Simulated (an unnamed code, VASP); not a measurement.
SiC: VASP beside the unnamed code

The input POSCAR:

```
SiC
1.0
   -0.0041927910      2.1958958359      2.2000886268
    2.1958958359     -0.0041927910      2.2000886268
    2.1917030449      2.1917030449      0.0000000000
Si C
1 1
Direct
   -0.0006526652     -0.0006526652      0.0006526652
    0.2506526652      0.2506526652      0.2493473348
```

The input INCAR.step1:

```
  ALGO = Normal
  EDIFF = 1E-5
  EDIFFG = -0.01
  ENCUT = 580
  GGA = PE
  GGA_COMPAT = False
  IBRION = 2
  ISMEAR = 0
  LASPH = True
  LCHARG = False
  LREAL = False
  LWAVE = True
  NELM = 120
  NELMIN = 4
  NSW = 100
  PREC = Accurate
  SIGMA = 0.02
```

Contents of INCAR.step2:

```
  ALGO = Normal
  EDIFF = 1E-7
  EDIFFG = -0.002
  ENCUT = 580
  GGA_COMPAT = False
  IBRION = 2
  ISIF = 2
  ISMEAR = 0
  ISTART = 1
  LASPH = True
  LCHARG = False
  LMIXTAU = True
  LREAL = False
  LWAVE = False
  METAGGA = R2SCAN
  NELM = 120
  NELMIN = 4
  NSW = 60
  PREC = Accurate
  SIGMA = 0.02
```

KPOINTS

```
k-points
0
Gamma
  10 10 10
```

Input for the unnamed code:

```yaml
crystal:
  lattice:
    - [-0.004192791, 2.1958958359, 2.2000886268]
    - [2.1958958359, -0.004192791, 2.2000886268]
    - [2.1917030449, 2.1917030449, 0.0]
  atoms:
    - { symbol: Si, position: [-0.0006526652, -0.0006526652, 0.0006526652] }
    - { symbol: C, position: [0.2506526652, 0.2506526652, 0.2493473348] }
basis:
  ecutwfc: 500
kpoints:
  mp_grid: { grid: [10, 10, 10] }
hamiltonian:
  xc: r2scan
  pseudopotentials: { kind: paw, paw: { folder: soft_1 } }
scf:
  occupations: { method: gaussian, width: 0.02 }
output:
  forces: true
  stress: true
  eigenvalues: true
relax:
  adjacent_minimum: "off"
  f_tol: 0.002
  max_steps: 40
```

Change from the starting cell: strained cell.

Alike in both runs: task relaxation of the atoms; functional r2SCAN; k mesh 10 × 10 × 10; occupations gaussian, width 0.02 eV; no spin polarisation.

```csv
,VASP,unnamed code
version,VASP 6.6.1,unnamed code
potentials or method,"VASP PAW PBE potentials, release 64 (Si, C)","scalar-relativistic, plane waves, PAW"
plane-wave cutoff (eV),580,500
valence electrons in the cell,8,8
```

|  | VASP | unnamed code | unnamed code less VASP |
| --- | --- | --- | --- |
| gap on the k mesh at the Fermi level, each at its own relaxed structure (eV) | 1.71 | 1.70 | -0.013 |

VASP's potentials were made for PBE, not for r2SCAN. The unnamed code's warnings: stress scf threshold loose.

How long it took:

- unnamed code: 7.5 s of wall time on 4 threads of an AMD EPYC 7R43 (Zen 3), started by `dft run input.yaml --threads 4 --pin off --max-ram 10240MiB --backend cpu --events-out ev --progress --plain --runs-dir out`.

Each time is that of a single run on a shared host, so it is rough. The unnamed code's time covers its whole relaxation, of 4 steps. The unnamed code was a development build. These times show the scale of the cost.
